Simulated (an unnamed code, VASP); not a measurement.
## TiO2 in VASP and in the unnamed code

```
Ti O
1.0
     4.59400   -0.06891   -0.06891
    -0.06891    4.59400   -0.06891
    -0.04439   -0.04439    2.95900
Ti O
2 4
Direct
  0.00000 0.00000 0.00000
  0.50000 0.50000 0.50000
  0.30600 0.30600 0.00000
  0.19400 0.80600 0.50000
  0.69400 0.69400 0.00000
  0.80600 0.19400 0.50000
```

Change from the starting cell: equal xy, yz and zx shear strains of -3 %, crystal datasets.

Alike in both runs: task electric field gradients; functional PBE; k mesh 7 × 7 × 10; occupations fermi-dirac, width 0.05 eV; no spin polarisation.

|  | VASP | unnamed code |
| --- | --- | --- |
| version | VASP 6.6.1 | unnamed code |
| potentials or method | VASP PAW PBE potentials, release 64 (Ti_sv, O), cutoff 520 eV | all-electron PAW with datasets made for the crystal, scalar-relativistic |

|  | VASP | unnamed code | unnamed code less VASP |
| --- | --- | --- | --- |
| gap on the k mesh at the Fermi level (eV) | 1.91 | 1.93 | +0.020 |
| pressure (GPa) | 6.8 | 6.1 | -0.70 |
| traceless stress, the component that is largest in VASP (GPa) | 7.06 | 7.00 | -0.065 |
| rms of the force components (eV/Å) | 0.190 | 0.176 | -0.0141 |
| size of Vzz on the site where it differs most (V/Å²) | 60.7 | 61.2 | +0.48 |

Atom by atom the forces differ by 0.015 eV/Å (rms over components). The unnamed code ran all-electron here, and VASP with PAW potentials.

Time and hardware:

|  | VASP | unnamed code |
| --- | --- | --- |
| wall time | not given | 51 s |
| run on | 1 core | 2 threads |
| processor | Intel Xeon Platinum 8488C (Sapphire Rapids) | Arm Neoverse V1 |
| launch command | `mpirun -np 1 vasp_std > vasp.out` | `dft run input.yaml --threads 2 --pin off --max-ram 6144MiB --backend cpu --events-out ev --progress --plain --runs-dir out` |

Each run was timed once on a host shared with other jobs, which can slow it. A run may also have computed things that aren't shown. The unnamed code was a development build. These times show the scale of the cost.
